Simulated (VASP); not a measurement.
A run of VASP 6.6.1 is set up as follows.

INCAR

```
SYSTEM = GaSi31
  PREC = Accurate
  ENCUT = 520
  EDIFF = 1E-6
  ISMEAR = 0
  SIGMA = 0.01
  LREAL = Auto
  LASPH = .True.
  NELM = 150
  ALGO = Normal
  ISIF = 2
  LWAVE = .False.
  LCHARG = .False.
  ISPIN = 2
  MAGMOM = 0.2 0 0 0 0 0 0 0 0 0 0 0 0 0 0 0 0.2 0.2 0 0 0.2 0 0 0 0 0 0 0 0 0 0.2 0
  LORBIT = 11
  GGA = PE
  NBANDS = 94
  KPAR = 2
```

File KPOINTS:

```
Automatic mesh
0
Gamma
  2 2 2
  0.5 0.5 0.5
```

The input POSCAR:

```
GaSi31
1.0
    5.4700937624     -5.4700937624      5.4700937624
   -5.4700937624      5.4700937624      5.4700937624
   -5.4700937624     -5.4700937624     -5.4700937624
Ga Si
1 31
Direct
    0.2526084620     -0.0015280463     -0.0013003267
    0.5026850554     -0.0004258248      0.7501042859
    0.7503808974     -0.0005020402      0.5000386361
   -0.0004342515      0.2501794570     -0.0002960588
    0.2503228572      0.2506572030      0.7491914620
   -0.0004462330     -0.0006775074      0.2505667975
    0.7503761095      0.4996713485     -0.0001337678
    0.5007301632      0.2497687099      0.5008476676
    0.7534532661      0.2497304466      0.2500968362
   -0.0009324499      0.4981801388      0.7487080527
    0.5026468433      0.7497402201     -0.0000594613
    0.2502181105      0.4991854422      0.4995542381
    0.7475866612      0.7476195946      0.7480012314
    0.5007484321      0.5005151558      0.2501518103
   -0.0009089344      0.7483493136      0.4985865335
    0.2503071721      0.7488130527      0.2510171481
    0.2490218222     -0.0006816012      0.2554994622
    0.5056250969      0.0007413151      0.0011028687
    0.7507784536     -0.0007243100      0.7490889568
    0.0020411423      0.2503991553      0.2507777145
    0.2490733497      0.2552474484     -0.0002726538
   -0.0005386184     -0.0006582109      0.5006039640
    0.7493814064      0.4980318663      0.2484163345
    0.5008128133      0.2495198060      0.7513649285
    0.7493758995      0.2480316124      0.4983982708
   -0.0005578437      0.5001917428     -0.0002864740
    0.5008246303      0.7510051278      0.2499130192
    0.2506172936      0.5015045900      0.7498350271
    0.7507460933      0.7487167772     -0.0003449614
    0.4983266435      0.4985230342      0.4988920052
   -0.0068478836      0.7447828549      0.7451977703
    0.2506266719      0.7494766729      0.5018924204
```

Potentials or basis: VASP PAW PBE potentials, release 64 (Ga_d, Si).

Launch:

```console
$ cat potpaw_PBE.64/Ga_d/POTCAR potpaw_PBE.64/Si/POTCAR > POTCAR
$ mpirun -np 4 vasp_std > vasp.out
```

Problem. Predict the net moment.

Solution. 0.00 μB per cell.

Problem. Estimate the pressure.

Solution. 0.5 GPa.

Stress tensor (GPa, compression positive):
```
 0.38 -0.21  0.21
-0.21  0.58 -0.38
 0.21 -0.38  0.58
```

Caveat: the k points lie up to 0.41 Å⁻¹ apart.

Run time: the PBE single point behind this (32 atoms in its input) took 6.4 min of wall time on 4 MPI ranks of Intel Xeon Platinum 8259CL (Skylake/Cascade Lake). The host was shared, so the time is rough.
